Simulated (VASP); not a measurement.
# Al3Co2Ru: single point with PBE

Al3Co2Ru:

```
CELL_PARAMETERS angstrom
3.98152 0.00000 0.00000
-1.99076 3.44809 0.00000
0.00000 0.00000 4.89300
ATOMIC_POSITIONS crystal
Al 0.33333 0.66667 0.32415
Al 0.66667 0.33333 0.67585
Al 0.00000 0.00000 0.00000
Co 0.33333 0.66667 0.83684
Co 0.66667 0.33333 0.16316
Ru 0.00000 0.00000 0.50000
```

```json
{"Program": "VASP 6.6.1", "Task": "single point", "Functional": "PBE", "Potentials or basis": "VASP PAW PBE potentials, release 64 (Al, Co, Ru_pv)", "Cutoff": "520 eV", "k mesh": "12 × 12 × 8", "Occupations": "gaussian, width 0.1 eV", "Spin": "no spin polarisation", "Dipole correction": "no", "Further INCAR settings": "ALGO = Fast; EDIFF = 1e-07; NBANDS = 30"}
```

```
Pressure               : 21.4 GPa
Largest force          : 0.008 eV/Å
Band gap on the k mesh : zero (an odd number of electrons rules out a gap without spin polarisation)
```

Forces on the atoms (eV/Å):
```
Al   0.000  0.000 -0.002
Al   0.000  0.000  0.002
Al   0.000  0.000  0.000
Co   0.000  0.000 -0.008
Co   0.000  0.000  0.008
Ru   0.000  0.000  0.000
```

Levels at points of the mesh, in eV from the Fermi level:
```
           k point  band 18  band 19  band 20  band 21  band 22  band 23  band 24  band 25
(0.00, 0.00, 0.00)    -0.87    -0.39    -0.39    -0.34     3.58     3.58     4.30     4.30
(0.50, 0.00, 0.00)    -1.23    -1.19    -0.94    -0.93     0.50     1.70     2.59     4.33
(0.00, 0.00, 0.50)    -1.02     0.52     0.52     2.97     2.97     3.18     4.35     4.77
(0.50, 0.00, 0.50)    -1.09    -1.09    -0.98    -0.24     1.14     2.00     2.78     3.84
```

It took 9.4 min on 1 thread of AMD EPYC 7R43 64-Core Processor (Zen 3), with other jobs on the host, peak memory 0.33 GiB.

Caveat: the cell stands under pressure; the run has no spin polarisation. Spin polarisation is off, so any magnetic state and its effect on volume and gap are missing.
